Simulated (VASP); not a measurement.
# SiC (P6_3mc) in VASP: notebook, part 2 of 3

VASP 6.6.1.

## (4) Single point, revPBE

This run uses another cell than the first one, of 11.12 Å³/atom.

INCAR reads:

```
SYSTEM = SiC
PREC = Accurate
ENCUT = 520
EDIFF = 1E-7
ISMEAR = -1
SIGMA = 0.05
LREAL = .False.
LASPH = .True.
NELM = 80
ALGO = Normal
ISIF = 2
LWAVE = .False.
LCHARG = .True.
GGA = RE
LELF = .True.
LVHAR = .True.
NBANDS = 36
```

KPOINTS reads:

```
regular mesh
0
Gamma
  10 10 2
  0 0 0
```

POSCAR reads:

```
SiC
1.0
    3.1557016854      0.0000000000      0.0000000000
   -1.5778508427      2.7329178263      0.0000000000
    0.0000000000      0.0000000000     15.4675265161
Si C
6 6
Direct
    0.6666666667      0.3333333333      0.4583000000
    0.3333333333      0.6666666667      0.9583000000
    0.6666666667      0.3333333333      0.7917000000
    0.3333333333      0.6666666667      0.2917000000
    0.0000000000      0.0000000000      0.6250000000
    0.0000000000      0.0000000000      0.1250000000
    0.6666666667      0.3333333333      0.3333000000
    0.3333333333      0.6666666667      0.8333000000
    0.6666666667      0.3333333333      0.6667000000
    0.3333333333      0.6666666667      0.1667000000
    0.0000000000      0.0000000000      0.5000000000
    0.0000000000      0.0000000000      0.0000000000
```

Potentials or basis: VASP PAW PBE potentials, release 64 (Si, C).

Started as:

```bash
$ cat potpaw_PBE.64/Si/POTCAR potpaw_PBE.64/C/POTCAR > POTCAR
$ mpirun -np 1 vasp_std > vasp.out
```

OUTCAR:

```text
SYSTEM = SiC
   PREC = Accurate
   ENCUT = 520
   EDIFF = 1E-7
   ISMEAR = -1
   LREAL = .False.
   LASPH = .True.
   NELM = 80
   ISIF = 2
   GGA = RE

 ion  position               nearest neighbor table
   1  0.667  0.333  0.458-  11 1.93  11 1.93  11 1.93   7 1.93
   2  0.333  0.667  0.958-  12 1.93  12 1.93  12 1.93   8 1.93
   3  0.667  0.333  0.792-   8 1.93   8 1.93   8 1.93   9 1.93
   4  0.333  0.667  0.292-   7 1.93   7 1.93   7 1.93  10 1.93
   5  0.000  0.000  0.625-   9 1.93   9 1.93   9 1.93  11 1.93
   6  0.000  0.000  0.125-  10 1.93  10 1.93  10 1.93  12 1.93
   7  0.667  0.333  0.333-   4 1.93   4 1.93   4 1.93   1 1.93
   8  0.333  0.667  0.833-   3 1.93   3 1.93   3 1.93   2 1.93
   9  0.667  0.333  0.667-   5 1.93   5 1.93   5 1.93   3 1.93
  10  0.333  0.667  0.167-   6 1.93   6 1.93   6 1.93   4 1.93
  11  0.000  0.000  0.500-   1 1.93   1 1.93   1 1.93   5 1.93
  12  0.000  0.000  0.000-   2 1.93   2 1.93   2 1.93   6 1.93

  LATTYP: Found a hexagonal cell.
 ALAT       =     3.1557016854
 C/A-ratio  =     4.9014539580

  Lattice vectors:

[... 1141 lines left out ...]
     36      14.5972      0.00000

 [... further k-points ...]

------------------------ aborting loop because EDIFF is reached ----------------------------------------

  FORCE on cell =-STRESS in cart. coord.  units (eV):
  Direction    XX          YY          ZZ          XY          YZ          ZX
  --------------------------------------------------------------------------------------
  -------------------------------------------------------------------------------------
  Total       -7.6955493     -7.6955493     -7.1156465      0.0000000      0.0000000     -0.0000000
  in kB      -92.4286955    -92.4286955    -85.4636744      0.0000000      0.0000000     -0.0000000
  external PRESSURE =     -90.1070218 kB  Pullay stress =       0.0000000 kB

 VOLUME and BASIS-vectors are now :
 -----------------------------------------------------------------------------
  energy-cutoff  :      520.00
  volume of cell :      133.40
      direct lattice vectors                 reciprocal lattice vectors
     3.155701685  0.000000000  0.000000000     0.316886734  0.182954641  0.000000000
    -1.577850843  2.732917826  0.000000000     0.000000000  0.365909282  0.000000000
     0.000000000  0.000000000 15.467526516     0.000000000  0.000000000  0.064651578

 POSITION                                       TOTAL-FORCE (eV/Angst)
 -----------------------------------------------------------------------------------
      1.57785      0.91097      7.08877        -0.000000     -0.000000      0.049066
     -0.00000      1.82195     14.82253        -0.000000      0.000000      0.049066
      1.57785      0.91097     12.24564        -0.000000      0.000000      0.021039
     -0.00000      1.82195      4.51188         0.000000     -0.000000      0.021039
      0.00000      0.00000      9.66720         0.000000     -0.000000      0.042732
      0.00000      0.00000      1.93344        -0.000000      0.000000      0.042732
      1.57785      0.91097      5.15533        -0.000000     -0.000000     -0.012940
     -0.00000      1.82195     12.88909         0.000000      0.000000     -0.012940
      1.57785      0.91097     10.31220        -0.000000      0.000000      0.032059
     -0.00000      1.82195      2.57844         0.000000     -0.000000      0.032059
      0.00000      0.00000      7.73376        -0.000000     -0.000000     -0.131956
      0.00000      0.00000      0.00000        -0.000000     -0.000000     -0.131956
 -----------------------------------------------------------------------------------
    total drift:                               -0.000000     -0.000000      0.000235

  FREE ENERGIE OF THE ION-ELECTRON SYSTEM (eV)
  ---------------------------------------------------
  free  energy   TOTEN  =       -86.5343147986 eV

  energy  without entropy=      -86.5343147984  energy(sigma->0) =      -86.53431480
```

OSZICAR:

```text
N       E                     dE             d eps       ncg     rms          rms(c)
DAV:   1     0.125434562040E+03    0.12543E+03   -0.21524E+04  2016   0.120E+03
DAV:   2    -0.837893002168E+02   -0.20922E+03   -0.19618E+03  2644   0.202E+02
DAV:   3    -0.959841865677E+02   -0.12195E+02   -0.12101E+02  2644   0.464E+01
DAV:   4    -0.961866285950E+02   -0.20244E+00   -0.20195E+00  2600   0.682E+00
DAV:   5    -0.961912704243E+02   -0.46418E-02   -0.46373E-02  2532   0.990E-01    0.207E+01
DAV:   6    -0.866706262663E+02    0.95206E+01   -0.29098E+01  2488   0.195E+01    0.952E+00
DAV:   7    -0.865548094077E+02    0.11582E+00   -0.27753E+00  2728   0.627E+00    0.405E+00
DAV:   8    -0.865322738765E+02    0.22536E-01   -0.17171E-01  2444   0.169E+00    0.125E+00
DAV:   9    -0.865327929530E+02   -0.51908E-03   -0.27969E-02  2472   0.794E-01    0.206E-01
DAV:  10    -0.865340740997E+02   -0.12811E-02   -0.28229E-03  2612   0.228E-01    0.102E-01
DAV:  11    -0.865343058222E+02   -0.23172E-03   -0.60735E-04  2352   0.123E-01    0.131E-02
DAV:  12    -0.865343104342E+02   -0.46120E-05   -0.20308E-05  2652   0.217E-02    0.670E-03
DAV:  13    -0.865343138124E+02   -0.33783E-05   -0.39683E-06  2392   0.982E-03    0.305E-03
DAV:  14    -0.865343145887E+02   -0.77629E-06   -0.10449E-07  1956   0.203E-03    0.136E-03
DAV:  15    -0.865343148548E+02   -0.26611E-06   -0.22936E-07  1892   0.247E-03    0.746E-04
DAV:  16    -0.865343147986E+02    0.56231E-07   -0.17272E-08  1420   0.810E-04
   1 F= -.86534315E+02 E0= -.86534315E+02  d E =-.174853E-09
```

Run time: 1.7 min. Hardware: 1 thread of Intel Xeon Platinum 8488C (Sapphire Rapids), shared host; peak memory 0.28 GiB.

What came out:

```yaml
Free_energy: -86.5343 eV
Pressure: -9.0 GPa
Largest_force: 0.132 eV/Å
Band_gap_on_the_k_mesh: 2.04 eV (least direct gap 3.12 eV)
```

Forces in eV/Å, atoms in the order of the input:
```
Si   0.000  0.000  0.049
Si   0.000  0.000  0.049
Si   0.000  0.000  0.021
Si   0.000  0.000  0.021
Si   0.000  0.000  0.043
Si   0.000  0.000  0.043
C    0.000  0.000 -0.013
C    0.000  0.000 -0.013
C    0.000  0.000  0.032
C    0.000  0.000  0.032
C    0.000  0.000 -0.132
C    0.000  0.000 -0.132
```

Stress tensor (GPa, compression positive):
```
-9.24  0.00  0.00
 0.00 -9.24  0.00
 0.00  0.00 -8.55
```

Caveat: the cell stands under tension; the PAW data sets were made with another functional, which shifts forces and pressure a little. A k mesh can miss the band edges.

## (5) Single point, PBEsol

This run uses another cell than the first one, of 11.12 Å³/atom.

INCAR reads:

```
ALGO = Normal
EDIFF = 1E-6
ENCUT = 520
GGA = PS
ISIF = 2
ISMEAR = -1
LASPH = True
LCHARG = True
LELF = True
LREAL = False
LVHAR = True
LWAVE = False
NBANDS = 36
NELM = 100
PREC = Accurate
SIGMA = 0.05
```

KPOINTS reads:

```
k-points
0
Gamma
  10 10 2
```

POSCAR is that of step 4.

Potentials or basis: VASP PAW PBE potentials, release 64 (Si, C).

Started as:

```bash
$ cat potpaw_PBE.64/Si/POTCAR potpaw_PBE.64/C/POTCAR > POTCAR
$ mpirun -np 1 vasp_std > vasp.out
```

OUTCAR:

```text
EDIFF = 1E-6
   ENCUT = 520
   GGA = PS
   ISIF = 2
   ISMEAR = -1
   LASPH = True
   LREAL = False
   NELM = 100
   PREC = Accurate

 ion  position               nearest neighbor table
   1  0.667  0.333  0.458-  11 1.93  11 1.93  11 1.93   7 1.93
   2  0.333  0.667  0.958-  12 1.93  12 1.93  12 1.93   8 1.93
   3  0.667  0.333  0.792-   8 1.93   8 1.93   8 1.93   9 1.93
   4  0.333  0.667  0.292-   7 1.93   7 1.93   7 1.93  10 1.93
   5  0.000  0.000  0.625-   9 1.93   9 1.93   9 1.93  11 1.93
   6  0.000  0.000  0.125-  10 1.93  10 1.93  10 1.93  12 1.93
   7  0.667  0.333  0.333-   4 1.93   4 1.93   4 1.93   1 1.93
   8  0.333  0.667  0.833-   3 1.93   3 1.93   3 1.93   2 1.93
   9  0.667  0.333  0.667-   5 1.93   5 1.93   5 1.93   3 1.93
  10  0.333  0.667  0.167-   6 1.93   6 1.93   6 1.93   4 1.93
  11  0.000  0.000  0.500-   1 1.93   1 1.93   1 1.93   5 1.93
  12  0.000  0.000  0.000-   2 1.93   2 1.93   2 1.93   6 1.93

  LATTYP: Found a hexagonal cell.
 ALAT       =     3.1557016854
 C/A-ratio  =     4.9014539580

  Lattice vectors:

 A1 = (   3.1557016854,   0.0000000000,   0.0000000000)
 A2 = (  -1.5778508427,   2.7329178263,   0.0000000000)
 A3 = (   0.0000000000,   0.0000000000,  15.4675265161)

Analysis of symmetry for initial positions (statically):
=====================================================================
 Subroutine PRICEL returns:
 Original cell was already a primitive cell.

 Routine SETGRP: Setting up the symmetry group for a
 hexagonal supercell.

 Subroutine GETGRP returns: Found 12 space group operations
 (whereof  6 operations were pure point group operations)
 out of a pool of 24 trial point group operations.

The static configuration has the point symmetry C_3v.
 The point group associated with its full space group is C_6v.

Analysis of symmetry for dynamics (positions and initial velocities):
=====================================================================
 Subroutine PRICEL returns:
 Original cell was already a primitive cell.

 Routine SETGRP: Setting up the symmetry group for a
 hexagonal supercell.

 Subroutine GETGRP returns: Found 12 space group operations
 (whereof  6 operations were pure point group operations)
 out of a pool of 24 trial point group operations.

The dynamic configuration has the point symmetry C_3v.
 The point group associated with its full space group is C_6v.

 Subroutine INISYM returns: Found 12 space group operations
 (whereof  6 operations are pure point group operations),
 and found     1 'primitive' translations

----------------------------------------------------------------------------------------

                                     Primitive cell

  volume of cell :     133.3962

  direct lattice vectors                    reciprocal lattice vectors
     3.155701685  0.000000000  0.000000000     0.316886734  0.182954641  0.000000000
    -1.577850843  2.732917826  0.000000000     0.000000000  0.365909282  0.000000000
[... 85 lines left out ...]
  0.400000  0.100000  0.500000     12.000000
 [... further k-points ...]
   k-points           NKPTS =     28   k-points in BZ     NKDIM =     28   number of bands    NBANDS=     36
   number of dos      NEDOS =    301   number of ions     NIONS =     12
   total plane-waves  NPLWV =  69120
   dimension x,y,z NGX =    24 NGY =   24 NGZ =  120
   dimension x,y,z NGXF=    48 NGYF=   48 NGZF=  240
   ions per type =               6   6
   NGX,Y,Z   is equivalent  to a cutoff of  12.64, 12.64, 12.90 a.u.
   NGXF,Y,Z  is equivalent  to a cutoff of  25.29, 25.29, 25.80 a.u.
 SYSTEM =  unknown system
   PREC   = accura    normal or accurate (medium, high low for compatibility)
   ISTART =      0    job   : 0-new  1-cont  2-samecut
   ICHARG =      2    charge: 1-file 2-atom 10-const
   ISPIN  =      1    spin polarized calculation?
   LNONCOLLINEAR =      F non collinear calculations
   LSORBIT =      F    spin-orbit coupling
   LASPH  =      T    aspherical Exc in radial PAW
   ENCUT  =  520.0 eV  38.22 Ry    6.18 a.u.   5.87  5.87 28.76*2*pi/ulx,y,z
   NELM   =    100;   NELMIN=  2; NELMDL= -5     # of ELM steps
   EDIFF  = 0.1E-05   stopping-criterion for ELM
   LREAL  =      F    real-space projection
   EDIFFG = 0.1E-04   stopping-criterion for IOM
   NSW    =      0    number of steps for IOM
   IBRION =     -1    ionic relax: 0-MD 1-quasi-New 2-CG
   NFREE  =      0    steps in history (QN), initial steepest desc. (CG)
   ISIF   =      2    stress and relaxation
   ISYM   =      2    0-nonsym 1-usesym 2-fastsym
   POTIM  = 0.5000    time-step for ionic-motion
   TEBEG  =    0.0;   TEEND  =   0.0 temperature during run
   PSTRESS=    0.0 pullay stress
   NELECT =      48.0000    total number of electrons
   NUPDOWN=      -1.0000    fix difference up-down
   EMIN   =  10.00;   EMAX   =-10.00  energy-range for DOS
   EFERMI =   0.00;   METHOD = LEGACY
   ISMEAR =    -1;   SIGMA  =   0.05  broadening in eV -4-tet -1-fermi 0-gaus
   EFERMI_NEDOS =   21; number of points for ismear=-14 and -15
   IALGO  =     38    algorithm
   IMIX   =      4    mixing-type and parameters
     AMIX     =   0.40;   BMIX     =  1.00
     AMIX_MAG =   1.60;   BMIX_MAG =  1.00
  volume/ion in A,a.u.               =      11.12        75.02
  Fermi-wavevector in a.u.,A,eV,Ry     =   1.164414  2.200424 18.447597  1.355860
  Thomas-Fermi vector in A             =   2.300952
   LORBIT       =      0    0 simple, 1 ext, 2 COOP (PROOUT), +10 PAW based schemes
   GGA     = PS    functional components
   LHFCALC =     F    Hartree Fock is set to
   AEXX    =    0.0000 exact exchange contribution
   IVDW    =     0    specifies the selected vdW correction
   LEPSILON=     F    determine dielectric tensor
   LRPA    =     F    only Hartree local field effects (RPA)
 non-spin polarized calculation
  energy-cutoff  :      520.00
  volume of cell :      133.40
 maximum number of plane-waves:      3616
 NGX is ok and might be reduce to    24

 number of electron      48.0000000 magnetization

 Free energy of the ion-electron system (eV)
  ---------------------------------------------------
  ext. energy  EPLUGINS =         0.00000000
  ---------------------------------------------------
  free energy    TOTEN  =       -95.08901240 eV

  energy without entropy =      -95.08901240  energy(sigma->0) =      -95.08901240

 E-fermi :   8.2704     XC(G=0): -11.1965

 val. band max:        7.3164736915   @ k =   0.0000   0.0000   0.0000
 cond. band min:       9.2367585721   @ k =   0.5000   0.0000   0.0000
 fundamental gap:      1.9202848806
 Fermi energy:         8.2703831868

 k-point     1 :       0.0000    0.0000    0.0000
  band No.  band energies     occupation
      1      -7.6071      2.00000
      2      -7.1150      2.00000
      3      -7.0746      2.00000
      4      -5.6648      2.00000
      5      -5.6349      2.00000
      6      -4.2528      2.00000
[... 925 lines left out ...]
     35      14.3723      0.00000
     36      14.3723      0.00000

 [... further k-points ...]

------------------------ aborting loop because EDIFF is reached ----------------------------------------

  FORCE on cell =-STRESS in cart. coord.  units (eV):
  Direction    XX          YY          ZZ          XY          YZ          ZX
  --------------------------------------------------------------------------------------
  -------------------------------------------------------------------------------------
  Total      -11.6337537    -11.6337537    -11.0364094      0.0000000      0.0000000      0.0000000
  in kB     -139.7291650   -139.7291650   -132.5546598      0.0000000      0.0000000      0.0000000
  external PRESSURE =    -137.3376633 kB  Pullay stress =       0.0000000 kB

 VOLUME and BASIS-vectors are now :
 -----------------------------------------------------------------------------
  energy-cutoff  :      520.00
  volume of cell :      133.40
      direct lattice vectors                 reciprocal lattice vectors
     3.155701685  0.000000000  0.000000000     0.316886734  0.182954641  0.000000000
    -1.577850843  2.732917826  0.000000000     0.000000000  0.365909282  0.000000000
     0.000000000  0.000000000 15.467526516     0.000000000  0.000000000  0.064651578

 POSITION                                       TOTAL-FORCE (eV/Angst)
 -----------------------------------------------------------------------------------
      1.57785      0.91097      7.08877        -0.000000     -0.000000      0.046634
     -0.00000      1.82195     14.82253         0.000000     -0.000000      0.046634
      1.57785      0.91097     12.24564         0.000000      0.000000      0.019386
     -0.00000      1.82195      4.51188         0.000000      0.000000      0.019386
      0.00000      0.00000      9.66720        -0.000000     -0.000000      0.047285
      0.00000      0.00000      1.93344         0.000000     -0.000000      0.047285
      1.57785      0.91097      5.15533         0.000000     -0.000000     -0.011129
     -0.00000      1.82195     12.88909        -0.000000     -0.000000     -0.011129
      1.57785      0.91097     10.31220        -0.000000      0.000000      0.031853
     -0.00000      1.82195      2.57844         0.000000     -0.000000      0.031853
      0.00000      0.00000      7.73376        -0.000000     -0.000000     -0.134029
      0.00000      0.00000      0.00000        -0.000000      0.000000     -0.134029
 -----------------------------------------------------------------------------------
    total drift:                               -0.000000     -0.000000      0.000245

  FREE ENERGIE OF THE ION-ELECTRON SYSTEM (eV)
  ---------------------------------------------------
  free  energy   TOTEN  =       -95.0890123978 eV

  energy  without entropy=      -95.0890123973  energy(sigma->0) =      -95.08901240
```

Wall time 99 s (1 thread of Intel Xeon Platinum 8488C (Sapphire Rapids), shared host); peak memory 0.29 GiB.

Results:

| Property | Result |
| --- | --- |
| Free energy | -95.0890 eV |
| Pressure | -13.7 GPa |
| Largest force | 0.134 eV/Å |
| Band gap on the k mesh | 1.92 eV (least direct gap 3.00 eV) |

Forces in eV/Å, atoms in the order of the input:
```
Si   0.000  0.000  0.047
Si   0.000  0.000  0.047
Si   0.000  0.000  0.019
Si   0.000  0.000  0.019
Si   0.000  0.000  0.047
Si   0.000  0.000  0.047
C    0.000  0.000 -0.011
C    0.000  0.000 -0.011
C    0.000  0.000  0.032
C    0.000  0.000  0.032
C    0.000  0.000 -0.134
C    0.000  0.000 -0.134
```

Stress tensor (GPa, compression positive):
```
-13.97   0.00   0.00
  0.00 -13.97   0.00
  0.00   0.00 -13.26
```

Caveat: the cell stands under tension; the PAW data sets were made with another functional, which shifts forces and pressure a little.

(Continued in part 3 of 3.)
